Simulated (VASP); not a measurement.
Write the native input for VASP 6.6.1 that does the following.

| Quantity | Value |
| --- | --- |
| Task | single point |
| Functional | PBE |
| Potentials or basis | VASP PAW PBE potentials, release 64 (Mo_sv, Te) |
| Cutoff | 520 eV |
| k mesh | 12 × 12 × 1 |
| Occupations | fermi-dirac, width 0.02 eV |
| Spin | no spin polarisation |
| Dipole correction | yes |
| Further INCAR settings | ALGO = Normal; EDIFF = 1e-06; NBANDS = 20 |

The structure of Te2Mo lies in POSCAR:

```
Te2Mo
1.0
    3.4189070332      0.0000000000      0.0000000000
   -1.7094535166      2.9608603440      0.0000000000
    0.0000000000      0.0000000000     31.5341825584
Mo Te
1 2
Direct
    0.3333333333      0.6666666667      0.2854045759
    0.6666666667      0.3333333333      0.3438544639
    0.6666666667      0.3333333333      0.2269546880
```

This cell differs from its parent crystal: strain -4.0%.

The input as run:

INCAR

```
SYSTEM = Te2Mo
  ALGO = Normal
  DIPOL = 0.5 0.5 0.285
  EDIFF = 1E-6
  ENCUT = 520
  GGA = PE
  IDIPOL = 3
  ISIF = 2
  ISMEAR = -1
  LASPH = .True.
  LCHARG = .False.
  LDIPOL = .True.
  LREAL = .False.
  LWAVE = .False.
  NBANDS = 20
  NELM = 80
  PREC = Accurate
  SIGMA = 0.02
```

KPOINTS

```
k-points
0
Gamma
  12 12 1
  0 0 0
```

Potentials or basis: VASP PAW PBE potentials, release 64 (Mo_sv, Te).

The run is started by

```sh
$ cat potpaw_PBE.64/Mo_sv/POTCAR potpaw_PBE.64/Te/POTCAR > POTCAR
$ mpirun -np 1 vasp_std > vasp.out
```

It gave:

| Quantity | Value |
| --- | --- |
| Largest force | 0.261 eV/Å |
| Band gap on the k mesh | 1.19 eV, indirect (least direct gap 1.41 eV) |

Caveat: the cell differs from its parent crystal (strain -4.0%); spin-orbit coupling is left out, which moves the levels of the heavy elements.

Wall time 91 s on 1 thread of Intel(R) Xeon(R) 6975P-C (Granite Rapids), with other jobs on the host, peak memory 0.52 GiB.
